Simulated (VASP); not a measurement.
# Ta (Fmmm) in VASP: a series of runs

Runs on Ta. Level: PBEsol. Tasks: single point.

Everything below comes from runs of VASP 6.6.1. Logs are shortened: lines on timing, memory, paths and dates and some standing lists are left out, and cuts for length are marked.

## (1) The cell of the first run

It takes space group Fmmm (No. 69, orthorhombic). The conventional cell has a = 3.303 Å, b = 4.525 Å, c = 4.816 Å, α = 90.00°, β = 90.00°, γ = 90.00°. Within 3.7 Å of Ta (site symmetry mmm) lie 14 Ta at 2.80 to 3.30 Å.

## (2) Single point, PBEsol (strain +0.0625 x Voigt [0, 0, 0, 0, 0, 1])

INCAR reads:

```
PREC = Accurate ; ENCUT = 520
EDIFF = 1E-6 ; ISMEAR = 0
SIGMA = 0.15 ; LREAL = F
LASPH = T ; NELM = 100
ALGO = Fast ; ISIF = 2
LWAVE = F ; LCHARG = T
GGA = PS ; LELF = T
LVHAR = T ; NBANDS = 12
```

KPOINTS reads:

```
Automatic mesh
0
Gamma
  20 20 20
```

POSCAR reads:

```
Ta
1.0
   -1.5996775000      1.5996775000      1.6512800000
    1.5996775000     -1.5996775000      1.6512800000
    1.7028825000      1.7028825000     -1.6512800000
Ta
1
Direct
    0.0000000000      0.0000000000      0.0000000000
```

Potentials or basis: VASP PAW PBE potentials, release 64 (Ta_pv).

Command:

```bash
$ cat potpaw_PBE.64/Ta_pv/POTCAR > POTCAR
$ mpirun -np 1 vasp_std > vasp.out
```

OUTCAR:

```text
PREC = Accurate
   ENCUT = 520
   EDIFF = 1E-6
   ISMEAR = 0
   LREAL = F
   LASPH = T
   NELM = 100
   ISIF = 2
   GGA = PS

 ion  position               nearest neighbor table
   1  0.000  0.000  0.000-

  LATTYP: Found a face centered orthorhombic cell.
 ALAT       =     3.3025600000
 B/A-ratio  =     1.3700193885
 C/A-ratio  =     1.4584077362

  Lattice vectors:

 A1 = (   3.3025600000,   0.1032050000,   0.0000000000)
 A2 = (   1.7028825000,   1.7028825000,   1.6512800000)
 A3 = (   1.5996775000,  -1.5996775000,   1.6512800000)

Analysis of symmetry for initial positions (statically):
=====================================================================
 Subroutine PRICEL returns:
 Original cell was already a primitive cell.

 Routine SETGRP: Setting up the symmetry group for a
 face centered orthorhombic supercell.

 Subroutine GETGRP returns: Found  8 space group operations
 (whereof  8 operations were pure point group operations)
 out of a pool of  8 trial point group operations.

The static configuration has the point symmetry D_2h.

Analysis of symmetry for dynamics (positions and initial velocities):
=====================================================================
 Subroutine PRICEL returns:
 Original cell was already a primitive cell.

 Routine SETGRP: Setting up the symmetry group for a
 face centered orthorhombic supercell.

 Subroutine GETGRP returns: Found  8 space group operations
 (whereof  8 operations were pure point group operations)
 out of a pool of  8 trial point group operations.

The dynamic configuration has the point symmetry D_2h.

 Subroutine INISYM returns: Found  8 space group operations
 (whereof  8 operations are pure point group operations),
 and found     1 'primitive' translations

----------------------------------------------------------------------------------------

                                     Primitive cell

  volume of cell :      17.9928

  direct lattice vectors                    reciprocal lattice vectors
    -1.599677500  1.599677500  1.651280000    -0.009471606  0.303091395  0.302795407
     1.599677500 -1.599677500  1.651280000     0.303091395 -0.009471606  0.302795407
     1.702882500  1.702882500 -1.651280000     0.293619789  0.293619789  0.000000000

  length of vectors
     2.800832349  2.800832349  2.919990284     0.428531403  0.428531403  0.415241088

  position of ions in fractional coordinates (direct lattice)
     0.000000000  0.000000000  0.000000000

  ion indices of the primitive-cell ions
   primitive index   ion index
                 1           1

----------------------------------------------------------------------------------------

 KPOINTS: Automatic mesh

Automatic generation of k-mesh.
 Grid dimensions read from file:
 generate k-points for:   20   20   20

 Generating k-lattice:

  Cartesian coordinates                     Fractional coordinates (reciprocal lattice)
    -0.000473580  0.015154570  0.015139770     0.050000000  0.000000000 -0.000000000
     0.015154570 -0.000473580  0.015139770     0.000000000  0.050000000 -0.000000000
     0.014680989  0.014680989  0.000000000     0.000000000  0.000000000  0.050000000

  Length of vectors
     0.021426570  0.021426570  0.020762054

  Shift w.r.t. Gamma in fractional coordinates (k-lattice)
     0.000000000  0.000000000  0.000000000

 Subroutine IBZKPT returns following result:
 ===========================================

 Found   1166 irreducible k-points:

 Following reciprocal coordinates:
            Coordinates               Weight
  0.000000  0.000000  0.000000      1.000000
  0.050000  0.000000 -0.000000      8.000000
  0.100000  0.000000  0.000000      8.000000
  0.150000 -0.000000 -0.000000      8.000000
  0.200000  0.000000  0.000000      8.000000
  0.250000  0.000000 -0.000000      8.000000
[... 16 lines left out ...]
 -0.400000  0.050000 -0.000000      8.000000
 -0.350000  0.050000  0.000000      8.000000
 [... further k-points ...]
   k-points           NKPTS =   1166   k-points in BZ     NKDIM =   1166   number of bands    NBANDS=     12
   number of dos      NEDOS =    301   number of ions     NIONS =      1
   total plane-waves  NPLWV =  13824
   dimension x,y,z NGX =    24 NGY =   24 NGZ =   24
   dimension x,y,z NGXF=    48 NGYF=   48 NGZF=   48
   ions per type =               1
   NGX,Y,Z   is equivalent  to a cutoff of  14.25, 14.25, 13.66 a.u.
   NGXF,Y,Z  is equivalent  to a cutoff of  28.49, 28.49, 27.33 a.u.
 SYSTEM =  unknown system
   PREC   = accura    normal or accurate (medium, high low for compatibility)
   ISTART =      0    job   : 0-new  1-cont  2-samecut
   ICHARG =      2    charge: 1-file 2-atom 10-const
   ISPIN  =      1    spin polarized calculation?
   LNONCOLLINEAR =      F non collinear calculations
   LSORBIT =      F    spin-orbit coupling
   LASPH  =      T    aspherical Exc in radial PAW
   ENCUT  =  520.0 eV  38.22 Ry    6.18 a.u.   5.21  5.21  5.43*2*pi/ulx,y,z
   NELM   =    100;   NELMIN=  2; NELMDL= -5     # of ELM steps
   EDIFF  = 0.1E-05   stopping-criterion for ELM
   LREAL  =      F    real-space projection
   EDIFFG = 0.1E-04   stopping-criterion for IOM
   NSW    =      0    number of steps for IOM
   IBRION =     -1    ionic relax: 0-MD 1-quasi-New 2-CG
   NFREE  =      0    steps in history (QN), initial steepest desc. (CG)
   ISIF   =      2    stress and relaxation
   ISYM   =      2    0-nonsym 1-usesym 2-fastsym
   POTIM  = 0.5000    time-step for ionic-motion
   TEBEG  =    0.0;   TEEND  =   0.0 temperature during run
   PSTRESS=    0.0 pullay stress
   NELECT =      11.0000    total number of electrons
   NUPDOWN=      -1.0000    fix difference up-down
   EMIN   =  10.00;   EMAX   =-10.00  energy-range for DOS
   EFERMI =   0.00;   METHOD = LEGACY
   ISMEAR =     0;   SIGMA  =   0.15  broadening in eV -4-tet -1-fermi 0-gaus
   EFERMI_NEDOS =   21; number of points for ismear=-14 and -15
   IALGO  =     68    algorithm
   IMIX   =      4    mixing-type and parameters
     AMIX     =   0.40;   BMIX     =  1.00
     AMIX_MAG =   1.60;   BMIX_MAG =  1.00
  volume/ion in A,a.u.               =      17.99       121.42
  Fermi-wavevector in a.u.,A,eV,Ry     =   1.389440  2.625661 26.266637  1.930543
  Thomas-Fermi vector in A             =   2.513470
   LORBIT       =      0    0 simple, 1 ext, 2 COOP (PROOUT), +10 PAW based schemes
   GGA     = PS    functional components
   LHFCALC =     F    Hartree Fock is set to
   AEXX    =    0.0000 exact exchange contribution
   IVDW    =     0    specifies the selected vdW correction
   LEPSILON=     F    determine dielectric tensor
   LRPA    =     F    only Hartree local field effects (RPA)
 non-spin polarized calculation
 RMM-DIIS sequential band-by-band and
 Gauss-broadening in eV      SIGMA  =   0.15
  energy-cutoff  :      520.00
  volume of cell :       17.99
 maximum number of plane-waves:       498
 NGX is ok and might be reduce to    24

 number of electron      11.0000002 magnetization

 Free energy of the ion-electron system (eV)
  ---------------------------------------------------
  ext. energy  EPLUGINS =         0.00000000
  ---------------------------------------------------
  free energy    TOTEN  =       -12.53927762 eV

  energy without entropy =      -12.52370311  energy(sigma->0) =      -12.53149037

 E-fermi :   5.3239     XC(G=0): -12.7304

 val. band max:        5.3210581353   @ k =  -0.2500   0.1500   0.0000
 cond. band min:       5.3259278975   @ k =  -0.2000  -0.3500   0.1500
 fundamental gap:      0.0048697621
 Fermi energy:         5.3239145569

 k-point     1 :       0.0000    0.0000    0.0000
  band No.  band energies     occupation
      1     -27.7814      2.00000
      2     -27.6765      2.00000
      3     -27.5915      2.00000
      4      -2.5999      2.00000
      5       5.5469      0.03552
      6       5.9310      0.00000
      7       6.5587      0.00000
      8       9.3451      0.00000
      9       9.4820      0.00000
     10      19.8001      0.00000
     11      20.4001      0.00000
     12      20.9827      0.00000

 k-point     2 :       0.0500    0.0000   -0.0000
  band No.  band energies     occupation
      1     -27.7927      2.00000
      2     -27.6939      2.00000
      3     -27.6048      2.00000
      4      -2.4870      2.00000
      5       5.5528      0.03094
      6       5.9529      0.00000
      7       6.5496      0.00000
      8       9.2393      0.00000
      9       9.4585      0.00000
     10      19.9931      0.00000
     11      20.6108      0.00000
     12      21.1834      0.00000

 k-point     3 :       0.1000    0.0000    0.0000
  band No.  band energies     occupation
      1     -27.8397      2.00000
      2     -27.7459      2.00000
      3     -27.6268      2.00000
      4      -2.1577      2.00000
      5       5.4950      0.10668
      6       5.9710      0.00000
      7       6.6339      0.00000
      8       8.9743      0.00000
      9       9.4383      0.00000
     10      20.4234      0.00000
     11      21.2277      0.00000
     12      21.7746      0.00000

 k-point     4 :       0.1500   -0.0000   -0.0000
  band No.  band energies     occupation
      1     -27.9543      2.00000
      2     -27.8015      2.00000
      3     -27.6419      2.00000
      4      -1.6418      2.00000
      5       5.3148      1.06859
      6       5.8060      0.00001
      7       7.0336      0.00000
      8       8.7443      0.00000
      9       9.4420      0.00000
     10      20.0075      0.00000
     11      20.8453      0.00000
     12      22.1497      0.00000

 k-point     5 :       0.2000    0.0000    0.0000
  band No.  band energies     occupation
      1     -28.1211      2.00000
      2     -27.8539      2.00000
      3     -27.6515      2.00000
      4      -0.9932      2.00000
      5       5.0433      1.99185
      6       5.5040      0.08947
      7       7.7126      0.00000
      8       8.6846      0.00000
      9       9.4875      0.00000
     10      20.0014      0.00000
     11      20.9610      0.00000
     12      22.8718      0.00000
[... 228 lines left out ...]
      1     -28.8764      2.00000
      2     -28.0832      2.00000
      3     -27.6869      2.00000
      4       1.0323      2.00000
      5       3.7978      2.00000
      6       6.6985      0.00000
      7       9.1819      0.00000
      8      10.2801      0.00000
      9      13.0841      0.00000
     10      17.1512      0.00000
     11      17.5042      0.00000
     12      22.2210      0.00000

 k-point    22 :      -0.4500    0.0500    0.0000
  band No.  band energies     occupation
      1     -28.8312      2.00000
      2     -28.0637      2.00000
      3     -27.6852      2.00000
      4       1.0210      2.00000
      5       3.8820      2.00000
      6       6.1971      0.00000
      7       9.2342      0.00000
      8      10.1418      0.00000
      9      12.5260      0.00000
     10      17.6514      0.00000
     11      17.9338      0.00000
     12      20.0250      0.00000

 k-point    23 :      -0.4000    0.0500   -0.0000
  band No.  band energies     occupation
      1     -28.7356      2.00000
      2     -28.0294      2.00000
      3     -27.6829      2.00000
      4       0.9292      2.00000
      5       4.0481      2.00000
      6       5.5815      0.01514
      7       9.1443      0.00000
      8       9.9707      0.00000
      9      11.5714      0.00000
     10      18.3341      0.00000
     11      18.8990      0.00000
     12      20.0360      0.00000

 k-point    24 :      -0.3500    0.0500    0.0000
  band No.  band energies     occupation
      1     -28.5970      2.00000
      2     -27.9841      2.00000
      3     -27.6801      2.00000
      4       0.6474      2.00000
      5       4.2893      2.00000
      6       5.1662      1.86294
      7       8.9152      0.00000
      8       9.7864      0.00000
      9      10.4816      0.00000
     10      19.1987      0.00000
     11      19.9230      0.00000
     12      20.2976      0.00000

 [... further k-points ...]

------------------------ aborting loop because EDIFF is reached ----------------------------------------

  FORCE on cell =-STRESS in cart. coord.  units (eV):
  Direction    XX          YY          ZZ          XY          YZ          ZX
  --------------------------------------------------------------------------------------
  -------------------------------------------------------------------------------------
  Total       -0.3808155     -0.3808155     -0.3243050     -0.4902945      0.0000000      0.0000000
  in kB      -33.9099681    -33.9099681    -28.8779506    -43.6585928      0.0000000      0.0000000
  external PRESSURE =     -32.2326289 kB  Pullay stress =       0.0000000 kB

 VOLUME and BASIS-vectors are now :
 -----------------------------------------------------------------------------
  energy-cutoff  :      520.00
  volume of cell :       17.99
      direct lattice vectors                 reciprocal lattice vectors
    -1.599677500  1.599677500  1.651280000    -0.009471606  0.303091395  0.302795407
     1.599677500 -1.599677500  1.651280000     0.303091395 -0.009471606  0.302795407
     1.702882500  1.702882500 -1.651280000     0.293619789  0.293619789  0.000000000

 POSITION                                       TOTAL-FORCE (eV/Angst)
 -----------------------------------------------------------------------------------
      0.00000      0.00000      0.00000         0.000000     -0.000000      0.000000
 -----------------------------------------------------------------------------------
    total drift:                                0.000000      0.000000     -0.000000

  FREE ENERGIE OF THE ION-ELECTRON SYSTEM (eV)
  ---------------------------------------------------
  free  energy   TOTEN  =       -12.5392776221 eV

  energy  without entropy=      -12.5237031147  energy(sigma->0) =      -12.53149037
```

Run time: 68 s. Hardware: 1 thread of Intel Xeon 6975P-C (Granite Rapids), shared host; peak memory 0.34 GiB.

Results:

```yaml
Free_energy: -12.5393 eV
Pressure: -3.2 GPa
Band_gap_on_the_k_mesh: zero (an odd number of electrons rules out a gap without spin polarisation)
```

Caveat: the cell differs from its parent crystal (strain +0.0625 x Voigt [0, 0, 0, 0, 0, 1]); the cell stands under tension; the PAW data sets were made with another functional, which shifts forces and pressure a little; spin-orbit coupling is left out, which moves the levels of the heavy elements.

[end of part 1 of 2]
